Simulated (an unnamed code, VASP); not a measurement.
## In2SbAs: VASP beside the unnamed code

POSCAR

```
In2SbAs
1.0
    4.3909146406      0.0000000000      0.0000000000
    0.0000000000      4.3909146406      0.0000000000
    0.0000000000      0.0000000000      6.2038377414
As In Sb
1 2 1
Direct
    0.0000000000      0.0000000000      0.0000000000
    0.0000000000      0.5000000000      0.7668656601
    0.5000000000      0.0000000000      0.2331343399
    0.5000000000      0.5000000000      0.5000000000
```

File INCAR.step1:

```
PREC     = Accurate       # precision mode
ENCUT    = 520            # plane-wave cutoff, eV
ISMEAR   = -1             # smearing method
SIGMA    = 0.02           # smearing width, eV
LREAL    = False          # projectors in reciprocal space
LASPH    = True           # aspherical terms in the spheres
NELM     = 80             # most SCF steps
NBANDS   = 26             # bands
GGA      = PE             # functional
ALGO     = Normal         # electronic algorithm
EDIFF    = 1E-4           # SCF threshold, eV
LWAVE    = True           # write WAVECAR
LCHARG   = False          # write CHGCAR
```

Contents of INCAR.step2:

```
PREC     = Accurate       # precision mode
ENCUT    = 520            # plane-wave cutoff, eV
EDIFF    = 1E-6           # SCF threshold, eV
ISMEAR   = -1             # smearing method
SIGMA    = 0.02           # smearing width, eV
LREAL    = False          # projectors in reciprocal space
LASPH    = True           # aspherical terms in the spheres
NELM     = 80             # most SCF steps
ALGO     = Normal         # electronic algorithm
ISIF     = 2              # what is computed and relaxed
LWAVE    = False          # write WAVECAR
LCHARG   = True           # write CHGCAR
METAGGA  = R2SCAN         # meta-GGA
LMIXTAU  = True         
LELF     = True           # ELF
LVHAR    = True         
NBANDS   = 26             # bands
ISTART   = 1
```

Contents of KPOINTS:

```
Automatic mesh
0
Gamma
  6 6 4
```

Input for the unnamed code:

```yaml
crystal:
  lattice:
    - [4.3909146406, 0.0, 0.0]
    - [0.0, 4.3909146406, 0.0]
    - [0.0, 0.0, 6.2038377414]
  atoms:
    - { symbol: As, position: [0.0, 0.0, 0.0] }
    - { symbol: In, position: [0.0, 0.5, 0.7668656601] }
    - { symbol: Sb, position: [0.5, 0.5, 0.5] }
    - { symbol: In, position: [0.5, 0.0, 0.2331343399] }
kpoints:
  mp_grid: { grid: [6, 6, 4] }
hamiltonian:
  xc: r2scan
scf:
  occupations: { method: fermi_dirac, width: 0.02 }
  n_extra_bands: 5
output:
  forces: true
  stress: true
  eigenvalues: true
```

Alike in both runs: task single point; functional r2SCAN; k mesh 6 × 6 × 4; occupations fermi-dirac, width 0.02 eV; no spin polarisation.

```csv
,VASP,unnamed code
version,VASP 6.6.1,unnamed code
potentials or method,"VASP PAW PBE potentials, release 64 (As, In_d, Sb)","plane waves, PAW"
plane-wave cutoff (eV),520,500
valence electrons in the cell,36,56
```

The unnamed code gave:

- pressure (GPa): 3.5
- rms of the force components (eV/Å): 0.012

Question: What did VASP give for the same quantities?

Answer: Pressure (GPa): 3.5; rms of the force components (eV/Å): 0.013.

VASP's potentials were made for PBE, not for r2SCAN. VASP's potentials hold 36 valence electrons a cell and the unnamed code's 56, so a difference there can come from the potentials and not from the codes.

Neither program's run includes spin-orbit coupling.

Time and hardware:

|  | VASP | unnamed code |
| --- | --- | --- |
| wall time | not given | 28 s |
| run on | 1 core | 2 threads |
| processor | Intel Xeon 8259CL | Arm Neoverse N1 |
| launch command | `mpirun -np 1 vasp_std > vasp.out` | `dft run input.yaml --threads 2 --pin off --max-ram 2764MiB --backend cpu --events-out ev --progress --plain --runs-dir out` |

Each time is that of a single run on a host shared with other jobs, which can slow it. A time includes anything else that the run computed. The unnamed code was a development build. These times show the scale of the cost.
